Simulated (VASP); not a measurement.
Here is a VASP 6.6.1 calculation.

INCAR

```
SYSTEM = CdI2
  PREC = Accurate
  ENCUT = 500
  EDIFF = 1E-6
  ISMEAR = -1
  SIGMA = 0.02
  LREAL = .False.
  LASPH = .True.
  NELM = 120
  ALGO = Normal
  ISIF = 2
  LWAVE = .False.
  LCHARG = .False.
  GGA = PE
  IVDW = 12
  NBANDS = 93
  GGA_COMPAT = .False.
```

The input KPOINTS:

```
regular mesh
0
Gamma
  6 6 1
  0 0 0
```

The input POSCAR:

```
CdI2
1.0
    4.2408662633      0.0000000000      0.0000000000
   -2.1204331317      3.6726979181      0.0000000000
    0.0000000000      0.0000000000     40.9710127833
Cd I
6 12
Direct
    0.3333333333      0.6666666667      0.2500284280
    0.0000000000      0.0000000000      0.4167026802
    0.0000000000      0.0000000000      0.0833021074
    0.0000000000      0.0000000000      0.5832973198
    0.0000000000      0.0000000000      0.9166978926
    0.6666666667      0.3333333333      0.7499715720
    0.6666666667      0.3333333333      0.3744382260
    0.3333333333      0.6666666667      0.1255597022
    0.6666666667      0.3333333333      0.8744402978
    0.3333333333      0.6666666667      0.9589513894
    0.6666666667      0.3333333333      0.5410498076
    0.3333333333      0.6666666667      0.4589501924
    0.3333333333      0.6666666667      0.7922345165
    0.6666666667      0.3333333333      0.2077654835
    0.0000000000      0.0000000000      0.7077238679
    0.3333333333      0.6666666667      0.6255617740
    0.0000000000      0.0000000000      0.2922761321
    0.6666666667      0.3333333333      0.0410486106
```

Potentials or basis: VASP PAW PBE potentials, release 64 (Cd, I).

Run with:

```bash
$ cat potpaw_PBE.64/Cd/POTCAR potpaw_PBE.64/I/POTCAR > POTCAR
$ mpirun -np 1 vasp_std > vasp.out
```

(1) Predict the band gap on the k mesh.

(2) Estimate the pressure.

(3) Estimate the dispersion energy per atom.

(4) Predict the largest force.

## Answers

(1) 2.22 eV (least direct gap 2.36 eV).

(2) 0.1 GPa.

(3) -0.335 eV.

(4) 0.018 eV/Å.

Caveat: spin-orbit coupling is left out, which moves the levels of the heavy elements.

Timing: a run of the PBE+D3(BJ) single point behind this (18 atoms in its input) needed 4.8 min of wall time on one MPI rank of AMD EPYC 9R45 (Zen 5). The host was shared with other jobs, which can slow a run.
